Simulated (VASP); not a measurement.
Set up this calculation in VASP 6.6.1, as the native input.

```yaml
Task: single point
Functional: LDA
Potentials_or_basis: VASP PAW LDA potentials, release 64 (V_sv, H)
Cutoff: 500 eV
k_mesh: 7 × 7 × 7
Occupations: fermi-dirac, width 0.05 eV
Spin: collinear spin, ferromagnetic start
Starting_moments: "[1.5, 0.0, 0.0] μB"
Dipole_correction: no
Further_INCAR_settings: ALGO = Normal; EDIFF = 1e-06; NBANDS = 18
```

The structure of VH2 lies in POSCAR:

```
VH2
1.0
    0.0000000000      2.0666516393      2.0666516393
    2.0666516393      0.0000000000      2.0666516393
    2.0666516393      2.0666516393      0.0000000000
V H
1 2
Direct
    0.0000000000      0.0000000000      0.0000000000
    0.2500000000      0.2500000000      0.2500000000
    0.7500000000      0.7500000000      0.7500000000
```

The input as run:

INCAR

```
SYSTEM = VH2
PREC     = Accurate       ! precision mode
ENCUT    = 500            ! plane-wave cutoff, eV
EDIFF    = 1E-6           ! SCF threshold, eV
ISMEAR   = -1             ! smearing method
SIGMA    = 0.05           ! smearing width, eV
LREAL    = .False.        ! projectors in reciprocal space
LASPH    = .True.         ! aspherical terms in the spheres
NELM     = 200            ! most SCF steps
ALGO     = Normal         ! electronic algorithm
ISIF     = 2              ! what is computed and relaxed
LWAVE    = .False.        ! write WAVECAR
LCHARG   = .True.         ! write CHGCAR
ISPIN    = 2              ! spin polarisation
MAGMOM   = 1.5 0 0        ! initial moments
LORBIT   = 11             ! projections on sites
LMAXMIX  = 4              ! l up to which the mixer works
GGA      = CA             ! functional
LELF     = .True.         ! ELF
LVHAR    = .True.       
NBANDS   = 18             ! bands
GGA_COMPAT= .False.
```

KPOINTS

```
regular mesh
0
Gamma
  7 7 7
  0 0 0
```

Potentials or basis: VASP PAW LDA potentials, release 64 (V_sv, H).

Run with:

```bash
$ cat potpaw_LDA.64/V_sv/POTCAR potpaw_LDA.64/H/POTCAR > POTCAR
$ mpirun -np 1 vasp_std > vasp.out
```

Results of the run:

* Pressure: 0.2 GPa
* Net moment: 0.00 μB per cell
* Valence electrons inside the program's atomic spheres: V 11.77; H 0.61

Caveat: the k points lie up to 0.38 Å⁻¹ apart; the moments typed at the start vanished in this run.

It took 12 s on 1 thread of Intel Xeon 8481C, on a shared host, peak memory 0.14 GiB.
